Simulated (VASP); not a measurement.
# MgI2 in VASP: settings compared

Aim: see how the results for MgI2 move with the level of theory and the settings. Levels: r2SCAN, PBE. Tasks: single point.

Everything below comes from runs of VASP 6.6.1. Logs are shortened: lines on timing, memory, paths and dates and some standing lists are left out, and cuts for length are marked.

## Step 1: The cell of the first run

Symmetry: P-3m1, No. 164, trigonal system. Conventional cell: a = 4.157 Å, b = 4.157 Å, c = 6.873 Å, α = 90.00°, β = 90.00°, γ = 120.00°. Mg (site symmetry -3m) has 6 I at 2.92 Å within 3.8 Å. Within 3.8 Å of I (site symmetry 3m) lie 3 Mg at 2.92 Å.

## Step 2: Single point, r2SCAN

The input, POSCAR:

```
MgI2
1.0
    4.1572130597      0.0000000000      0.0000000000
   -2.0786065298      3.6002521186      0.0000000000
    0.0000000000      0.0000000000      6.8733252339
Mg I
1 2
Direct
    0.0000000000      0.0000000000      0.0000000000
    0.3333333333      0.6666666667      0.2426220947
    0.6666666667      0.3333333333      0.7573779053
```

The input, INCAR.step1:

```
ALGO = Normal ; EDIFF = 1E-4
ENCUT = 520 ; GGA = PE
ISMEAR = 0 ; LASPH = True
LCHARG = False ; LREAL = False
LWAVE = True ; NBANDS = 15
NELM = 60 ; PREC = Accurate
SIGMA = 0.01
```

The input, INCAR.step2:

```
ALGO = Normal ; EDIFF = 1E-6
ENCUT = 520 ; ISIF = 2
ISMEAR = 0 ; ISTART = 1
LASPH = True ; LCHARG = False
LMIXTAU = True ; LREAL = False
LWAVE = False ; METAGGA = R2SCAN
NBANDS = 15 ; NELM = 60
PREC = Accurate ; SIGMA = 0.01
```

The input, KPOINTS:

```
k-points
0
Gamma
  12 12 4
```

Potentials or basis: VASP PAW PBE potentials, release 64 (Mg, I).

Started as:

```bash
> cat potpaw_PBE.64/Mg/POTCAR potpaw_PBE.64/I/POTCAR > POTCAR
> cp INCAR.step1 INCAR
> mpirun -np 1 vasp_std > vasp.out
> cp INCAR.step2 INCAR
> mpirun -np 1 vasp_std > vasp.out
```

OUTCAR:

```text
EDIFF = 1E-6
   ENCUT = 520
   ISIF = 2
   ISMEAR = 0
   ISTART = 1
   LASPH = True
   LREAL = False
   METAGGA = R2SCAN
   NELM = 60
   PREC = Accurate

 ion  position               nearest neighbor table
   1  0.000  0.000  0.000-   2 2.92   3 2.92   2 2.92   3 2.92   3 2.92   2 2.92
   2  0.333  0.667  0.243-   1 2.92   1 2.92   1 2.92
   3  0.667  0.333  0.757-   1 2.92   1 2.92   1 2.92

  LATTYP: Found a hexagonal cell.
 ALAT       =     4.1572130597
 C/A-ratio  =     1.6533492836

  Lattice vectors:

 A1 = (   4.1572130597,   0.0000000000,   0.0000000000)
 A2 = (  -2.0786065298,   3.6002521186,   0.0000000000)
 A3 = (   0.0000000000,   0.0000000000,   6.8733252339)

Analysis of symmetry for initial positions (statically):
=====================================================================
 Subroutine PRICEL returns:
 Original cell was already a primitive cell.

 Routine SETGRP: Setting up the symmetry group for a
 hexagonal supercell.

 Subroutine GETGRP returns: Found 12 space group operations
 (whereof 12 operations were pure point group operations)
 out of a pool of 24 trial point group operations.

The static configuration has the point symmetry D_3d.

Analysis of symmetry for dynamics (positions and initial velocities):
=====================================================================
 Subroutine PRICEL returns:
 Original cell was already a primitive cell.

 Routine SETGRP: Setting up the symmetry group for a
 hexagonal supercell.

 Subroutine GETGRP returns: Found 12 space group operations
 (whereof 12 operations were pure point group operations)
 out of a pool of 24 trial point group operations.

The dynamic configuration has the point symmetry D_3d.

 Subroutine INISYM returns: Found 12 space group operations
 (whereof 12 operations are pure point group operations),
 and found     1 'primitive' translations

----------------------------------------------------------------------------------------

                                     Primitive cell

  volume of cell :     102.8732

  direct lattice vectors                    reciprocal lattice vectors
     4.157213060  0.000000000  0.000000000     0.240545766  0.138879163  0.000000000
    -2.078606530  3.600252119  0.000000000     0.000000000  0.277758326  0.000000000
     0.000000000  0.000000000  6.873325234     0.000000000  0.000000000  0.145489987

  length of vectors
     4.157213060  4.157213060  6.873325234     0.277758326  0.277758326  0.145489987

  position of ions in fractional coordinates (direct lattice)
     0.000000000  0.000000000  0.000000000
     0.333333333  0.666666667  0.242622095
     0.666666667  0.333333333  0.757377905

  ion indices of the primitive-cell ions
   primitive index   ion index
                 1           1
                 2           2
                 3           3

----------------------------------------------------------------------------------------

 KPOINTS: k-points

Automatic generation of k-mesh.
 Grid dimensions read from file:
 generate k-points for:   12   12    4

 Generating k-lattice:

  Cartesian coordinates                     Fractional coordinates (reciprocal lattice)
     0.020045481  0.011573264  0.000000000     0.083333333  0.000000000  0.000000000
     0.000000000  0.023146527  0.000000000     0.000000000  0.083333333  0.000000000
     0.000000000  0.000000000  0.036372497     0.000000000  0.000000000  0.250000000

  Length of vectors
     0.023146527  0.023146527  0.036372497

  Shift w.r.t. Gamma in fractional coordinates (k-lattice)
     0.000000000  0.000000000  0.000000000

 Subroutine IBZKPT returns following result:
 ===========================================

 Found     69 irreducible k-points:

 Following reciprocal coordinates:
            Coordinates               Weight
  0.000000  0.000000  0.000000      1.000000
  0.083333  0.000000  0.000000      6.000000
  0.166667  0.000000  0.000000      6.000000
  0.250000  0.000000  0.000000      6.000000
  0.333333  0.000000  0.000000      6.000000
  0.416667  0.000000  0.000000      6.000000
[... 16 lines left out ...]
  0.166667  0.000000  0.250000      6.000000
  0.000000  0.166667  0.250000      6.000000
 [... further k-points ...]
   k-points           NKPTS =     69   k-points in BZ     NKDIM =     69   number of bands    NBANDS=     15
   number of dos      NEDOS =    301   number of ions     NIONS =      3
   total plane-waves  NPLWV =  55296
   dimension x,y,z NGX =    32 NGY =   32 NGZ =   54
   dimension x,y,z NGXF=    64 NGYF=   64 NGZF=  108
   ions per type =               1   2
   NGX,Y,Z   is equivalent  to a cutoff of  12.80, 12.80, 13.06 a.u.
   NGXF,Y,Z  is equivalent  to a cutoff of  25.59, 25.59, 26.12 a.u.
 SYSTEM =  unknown system
   PREC   = accura    normal or accurate (medium, high low for compatibility)
   ISTART =      1    job   : 0-new  1-cont  2-samecut
   ICHARG =      0    charge: 1-file 2-atom 10-const
   ISPIN  =      1    spin polarized calculation?
   LNONCOLLINEAR =      F non collinear calculations
   LSORBIT =      F    spin-orbit coupling
   LASPH  =      T    aspherical Exc in radial PAW
   ENCUT  =  520.0 eV  38.22 Ry    6.18 a.u.   7.73  7.73 12.78*2*pi/ulx,y,z
   NELM   =     60;   NELMIN=  2; NELMDL=  0     # of ELM steps
   EDIFF  = 0.1E-05   stopping-criterion for ELM
   LREAL  =      F    real-space projection
   EDIFFG = 0.1E-04   stopping-criterion for IOM
   NSW    =      0    number of steps for IOM
   IBRION =     -1    ionic relax: 0-MD 1-quasi-New 2-CG
   NFREE  =      0    steps in history (QN), initial steepest desc. (CG)
   ISIF   =      2    stress and relaxation
   ISYM   =      2    0-nonsym 1-usesym 2-fastsym
   POTIM  = 0.5000    time-step for ionic-motion
   TEBEG  =    0.0;   TEEND  =   0.0 temperature during run
   PSTRESS=    0.0 pullay stress
   NELECT =      16.0000    total number of electrons
   NUPDOWN=      -1.0000    fix difference up-down
   EMIN   =  10.00;   EMAX   =-10.00  energy-range for DOS
   EFERMI =   0.00;   METHOD = LEGACY
   ISMEAR =     0;   SIGMA  =   0.01  broadening in eV -4-tet -1-fermi 0-gaus
   EFERMI_NEDOS =   21; number of points for ismear=-14 and -15
   IALGO  =     38    algorithm
   IMIX   =      4    mixing-type and parameters
     AMIX     =   0.40;   BMIX     =  1.00
     AMIX_MAG =   1.60;   BMIX_MAG =  1.00
  volume/ion in A,a.u.               =      34.29       231.41
  Fermi-wavevector in a.u.,A,eV,Ry     =   0.880402  1.663718 10.545969  0.775107
  Thomas-Fermi vector in A             =   2.000757
   LORBIT       =      0    0 simple, 1 ext, 2 COOP (PROOUT), +10 PAW based schemes
   METAGGA = R2SCAN    functional components
   LHFCALC =     F    Hartree Fock is set to
   AEXX    =    0.0000 exact exchange contribution
   IVDW    =     0    specifies the selected vdW correction
   LEPSILON=     F    determine dielectric tensor
   LRPA    =     F    only Hartree local field effects (RPA)
 non-spin polarized calculation
 Gauss-broadening in eV      SIGMA  =   0.01
  energy-cutoff  :      520.00
  volume of cell :      102.87
 maximum number of plane-waves:      2814
 NGX is ok and might be reduce to    32

 number of electron      16.0000001 magnetization

 Free energy of the ion-electron system (eV)
  ---------------------------------------------------
  ext. energy  EPLUGINS =         0.00000000
  ---------------------------------------------------
  free energy    TOTEN  =       -56.92596281 eV

  energy without entropy =      -56.92596281  energy(sigma->0) =      -56.92596281

 E-fermi :   2.1000     XC(G=0):  -8.5567

 val. band max:        2.0027316546   @ k =   0.0000   0.0000   0.0000
 cond. band min:       6.1046665916   @ k =   0.5000   0.0000   0.2500
 fundamental gap:      4.1019349370
 Fermi energy:         2.1000012965

 k-point     1 :       0.0000    0.0000    0.0000
  band No.  band energies     occupation
      1     -10.4499      2.00000
      2      -9.6971      2.00000
      3      -1.5643      2.00000
      4       1.5123      2.00000
      5       1.5123      2.00000
      6       1.9115      2.00000
      7       1.9115      2.00000
      8       2.0027      2.00000
      9       6.4825      0.00000
     10       7.4174      0.00000
     11       9.2851      0.00000
     12       9.2851      0.00000
     13      10.1032      0.00000
     14      10.7541      0.00000
     15      10.7541      0.00000

 k-point     2 :       0.0833    0.0000    0.0000
  band No.  band energies     occupation
      1     -10.4114      2.00000
      2      -9.6767      2.00000
      3      -1.5113      2.00000
      4       1.2194      2.00000
      5       1.4174      2.00000
      6       1.6524      2.00000
      7       1.9043      2.00000
      8       1.9805      2.00000
      9       6.7854      0.00000
     10       7.7104      0.00000
     11       8.9221      0.00000
     12       9.4077      0.00000
     13      10.3291      0.00000
     14      10.5047      0.00000
     15      10.8794      0.00000

 k-point     3 :       0.1667    0.0000    0.0000
  band No.  band energies     occupation
      1     -10.3013      2.00000
      2      -9.6216      2.00000
      3      -1.3620      2.00000
      4       0.5373      2.00000
      5       1.0747      2.00000
      6       1.2027      2.00000
      7       1.8509      2.00000
      8       1.9009      2.00000
      9       7.2948      0.00000
     10       8.0373      0.00000
     11       8.8359      0.00000
     12       9.6704      0.00000
     13       9.8137      0.00000
     14      10.6018      0.00000
     15      11.1522      0.00000
[... 343 lines left out ...]
 k-point    23 :       0.1667    0.0000    0.2500
  band No.  band energies     occupation
      1     -10.2394      2.00000
      2      -9.7035      2.00000
      3      -1.0831      2.00000
      4       0.4548      2.00000
      5       1.0096      2.00000
      6       1.2544      2.00000
      7       1.6146      2.00000
      8       1.7873      2.00000
      9       7.4712      0.00000
     10       8.1506      0.00000
     11       8.8422      0.00000
     12       9.5156      0.00000
     13       9.7032      0.00000
     14      10.3912      0.00000
     15      11.3058      0.00000

 k-point    24 :       0.0000    0.1667    0.2500
  band No.  band energies     occupation
      1     -10.2399      2.00000
      2      -9.7028      2.00000
      3      -1.1101      2.00000
      4       0.6546      2.00000
      5       0.8389      2.00000
      6       1.2646      2.00000
      7       1.6100      2.00000
      8       1.7727      2.00000
      9       7.2407      0.00000
     10       8.3215      0.00000
     11       9.1911      0.00000
     12       9.5601      0.00000
     13       9.7985      0.00000
     14      10.3355      0.00000
     15      10.9172      0.00000

 [... further k-points ...]

------------------------ aborting loop because EDIFF is reached ----------------------------------------

  FORCE on cell =-STRESS in cart. coord.  units (eV):
  Direction    XX          YY          ZZ          XY          YZ          ZX
  --------------------------------------------------------------------------------------
  -------------------------------------------------------------------------------------
  Total        0.3110849      0.3110849      0.3625175      0.0000000      0.0000000     -0.0000000
  in kB        4.8449289      4.8449289      5.6459558      0.0000000      0.0000000     -0.0000000
  external PRESSURE =       5.1119378 kB  Pullay stress =       0.0000000 kB

 VOLUME and BASIS-vectors are now :
 -----------------------------------------------------------------------------
  energy-cutoff  :      520.00
  volume of cell :      102.87
      direct lattice vectors                 reciprocal lattice vectors
     4.157213060  0.000000000  0.000000000     0.240545766  0.138879163  0.000000000
    -2.078606530  3.600252119  0.000000000     0.000000000  0.277758326  0.000000000
     0.000000000  0.000000000  6.873325234     0.000000000  0.000000000  0.145489987

 POSITION                                       TOTAL-FORCE (eV/Angst)
 -----------------------------------------------------------------------------------
      0.00000      0.00000      0.00000        -0.000000      0.000000      0.000000
     -0.00000      2.40017      1.66762         0.000000     -0.000000     -0.043268
      2.07861      1.20008      5.20570        -0.000000      0.000000      0.043268
 -----------------------------------------------------------------------------------
    total drift:                                0.000000     -0.000000      0.000000

  FREE ENERGIE OF THE ION-ELECTRON SYSTEM (eV)
  ---------------------------------------------------
  free  energy   TOTEN  =       -56.9259628096 eV

  energy  without entropy=      -56.9259628096  energy(sigma->0) =      -56.92596281
```

Run time: 8.8 min. Hardware: 1 thread of Oxide Virtual Turin-like, shared host; peak memory 0.27 GiB.

Results:

```yaml
Free_energy: -56.9260 eV
Pressure: 0.5 GPa
Largest_force: 0.043 eV/Å
Band_gap_on_the_k_mesh: 4.10 eV (least direct gap 4.48 eV)
```

Forces in eV/Å, atoms in the order of the input:
```
Mg   0.000  0.000  0.000
I    0.000  0.000 -0.043
I    0.000  0.000  0.043
```

Stress tensor (GPa, compression positive):
```
0.48 0.00 0.00
0.00 0.48 0.00
0.00 0.00 0.56
```

Levels at points of the mesh, in eV from the valence-band top:
```
           k point  band 5  band 6  band 7  band 8  band 9  band 10  band 11  band 12
(0.00, 0.00, 0.00)   -0.49   -0.09   -0.09    0.00    4.48     5.41     7.28     7.28
(0.50, 0.00, 0.00)   -1.90   -1.43   -0.92   -0.49    4.20     5.96     6.01     7.52
(0.00, 0.00, 0.50)   -0.39   -0.39   -0.20   -0.20    5.40     5.53     7.09     7.09
(0.50, 0.00, 0.50)   -1.25   -1.15   -0.83   -0.73    4.13     5.76     6.23     6.62
```

Caveat: the PAW data sets were made with another functional, which shifts forces and pressure a little; spin-orbit coupling is left out, which moves the levels of the heavy elements.

(Part 1 of 2 ends here.)
